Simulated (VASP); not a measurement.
Wanted: the native input for a VASP 6.6.1 run.

| Quantity | Value |
| --- | --- |
| Task | single point |
| Functional | PBE |
| Potentials or basis | VASP PAW PBE potentials, release 64 (C) |
| Cutoff | 600 eV |
| k mesh | 12 × 12 × 4 |
| Occupations | gaussian, width 0.05 eV |
| Spin | no spin polarisation |
| Dipole correction | no |
| Further INCAR settings | ALGO = Normal; EDIFF = 1e-06; NBANDS = 26 |

The structure of C lies in POSCAR:

```
C
1.0
    2.5180642186      0.0000000000      0.0000000000
   -1.2590321093      2.1807075817      0.0000000000
    0.0000000000      0.0000000000      8.3046919353
C
8
Direct
   -0.0567058820     -0.0212774974      0.0929732494
    0.0567058820      0.0212774974      0.5929732494
    0.0567058820      0.0212774974      0.4070267506
   -0.0567058820     -0.0212774974      0.9070267506
    0.2868985988      0.6492431665      0.1555299995
    0.7131014012      0.3507568335      0.6555299995
    0.3797680679      0.6840901669      0.3444700005
    0.6202319321      0.3159098331      0.8444700005
```

This cell differs from its parent crystal: atoms displaced along several vibrational modes.

One way to write it, as run:

INCAR

```
PREC     = Accurate       # precision mode
ENCUT    = 600            # plane-wave cutoff, eV
EDIFF    = 1E-6           # SCF threshold, eV
ISMEAR   = 0              # smearing method
SIGMA    = 0.05           # smearing width, eV
LREAL    = False          # projectors in reciprocal space
LASPH    = True           # aspherical terms in the spheres
NELM     = 120            # most SCF steps
ALGO     = Normal         # electronic algorithm
ISIF     = 2              # what is computed and relaxed
LWAVE    = False          # write WAVECAR
LCHARG   = False          # write CHGCAR
GGA      = PE             # functional
NBANDS   = 26             # bands
GGA_COMPAT= False
```

KPOINTS

```
Automatic mesh
0
Gamma
  12 12 4
```

Potentials or basis: VASP PAW PBE potentials, release 64 (C).

Command:

```bash
$ cat potpaw_PBE.64/C/POTCAR > POTCAR
$ mpirun -np 1 vasp_std > vasp.out
```

It gave:

```
Pressure               : 0.1 GPa
Largest force          : 0.891 eV/Å
Band gap on the k mesh : 4.48 eV (least direct gap 5.33 eV)
```

Caveat: the cell differs from its parent crystal (atoms displaced along several vibrational modes).

Wall time 6 min on 1 thread of Oxide Virtual Turin-like Processor (shared host), peak memory 0.29 GiB.
